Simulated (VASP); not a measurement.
Crystal: Hf2Pd2Se2Br2O3.

```
CELL_PARAMETERS angstrom
7.58666 -1.70971 -1.17576
7.58666 1.70971 -1.17576
-2.02446 0.00000 13.05155
ATOMIC_POSITIONS crystal
Hf 0.94514 0.94514 0.06144
Hf 0.60628 0.60628 0.28309
Pd 0.17920 0.17920 0.50964
Pd 0.32286 0.32286 0.74307
Se 0.92232 0.92232 0.84566
Se 0.78991 0.78991 0.58800
Br 0.58645 0.58645 0.04520
Br 0.24604 0.24604 0.28651
O 0.59701 0.59701 0.42127
O 0.38554 0.38554 0.07302
O 0.03094 0.03094 0.22169
```

Base run:

```yaml
Program: VASP 6.6.1
Functional: PBE
Potentials_or_basis: VASP PAW PBE potentials, release 64 (Hf_pv, Pd, Se, Br, O)
Cutoff: 520 eV
k_mesh: 13 × 13 × 4
Occupations: fermi-dirac, width 0.05 eV
Spin: no spin polarisation
```

Its results: band gap on the k mesh 0.70 eV (least direct gap 0.72 eV); pressure -0.4 GPa; largest force 0.144 eV/Å.

Q: The run is repeated on the same cell with these changes: functional from PBE to r2SCANh; k mesh from 13 × 13 × 4 to 4 × 4 × 1. What comes out?

A: Band gap on the k mesh 1.67 eV; pressure -2.4 GPa; largest force 0.864 eV/Å.

Several settings changed at once.

Caveats: some runs use coarse meshes; spin-orbit coupling is left out, which moves the levels of the heavy elements; the PAW data sets were made with another functional, which shifts forces and pressure a little (at least some runs).

A k mesh can miss the band edges.

Wall time of the runs with 11 atoms in the input: r2SCANh single point, 36 min on 4 MPI ranks of Intel Xeon 6975P-C (Granite Rapids); PBE single point, 55 min on 4 MPI ranks of Intel Xeon Platinum 8488C (Sapphire Rapids). Launch command: `mpirun -np 4 vasp_std > vasp.out`. The times give a sense of scale, and aren't a controlled comparison. The hosts were shared, so the times are rough.
